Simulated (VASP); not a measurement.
Crystal: Si2Bi.

```xyz
6
Lattice="4.6955 0.0000 0.0000 -2.3477 4.0664 0.0000 0.0000 0.0000 6.3535" Properties=species:S:1:pos:R:3 pbc="T T T"
Si    0.0000    0.0000    0.0000
Si    0.0000    0.0000    3.1768
Si    2.3477    1.3555    1.5884
Si    0.0000    2.7109    4.7651
Bi    2.3477    1.3555    4.7651
Bi    0.0000    2.7109    1.5884
```

The cell was generated, and may not be a known phase.

* Program: VASP 6.6.1
* Task: relaxation of cell and atoms
* Functional: PBE
* Potentials or basis: VASP PAW PBE potentials, release 64 (Si, Bi_d)
* Cutoff: 600 eV
* k mesh: 6 × 6 × 4
* Occupations: gaussian, width 0.1 eV
* Spin: no spin polarisation

At the start: pressure 8.0 GPa; volume 20.22 Å³/atom.

Where does the relaxation end?

Over 7 steps the energy falls by 120.1 meV/atom and the volume is 21.85 Å³/atom (+8.1 %); space group P6_3/mmc (No. 194, to 0.1 Å) before and after.

Step by step:
```
step  energy change (eV)  largest force (eV/Å)  pressure (GPa)  volume (Å³)
   1              0.0000                0.0000            7.98       121.31
   2             -0.5214                0.0000           -3.10       139.62
   3             -0.5260                0.0000           -2.08       137.25
   4             -0.7026                0.0000           -1.60       134.56
   5             -0.7038                0.0000           -1.54       134.39
   6             -0.7195                0.0000            0.38       130.29
   7             -0.7205                0.0000           -0.01       131.08
```

Final structure:
```
CELL_PARAMETERS angstrom
5.02284 0.00000 0.00000
-2.51142 4.34990 0.00000
0.00000 0.00000 5.99940
ATOMIC_POSITIONS crystal
Si 0.00000 0.00000 0.00000
Si 0.00000 0.00000 0.50000
Si 0.66667 0.33333 0.25000
Si 0.33333 0.66667 0.75000
Bi 0.66667 0.33333 0.75000
Bi 0.33333 0.66667 0.25000
```

Timing: the PBE cell relaxation behind this (6 atoms in its input) took 10 min of wall time on one MPI rank of virtual AMD Turin. Launch command: `mpirun -np 1 vasp_std > vasp.out`. The host was shared with other jobs, which can slow a run.
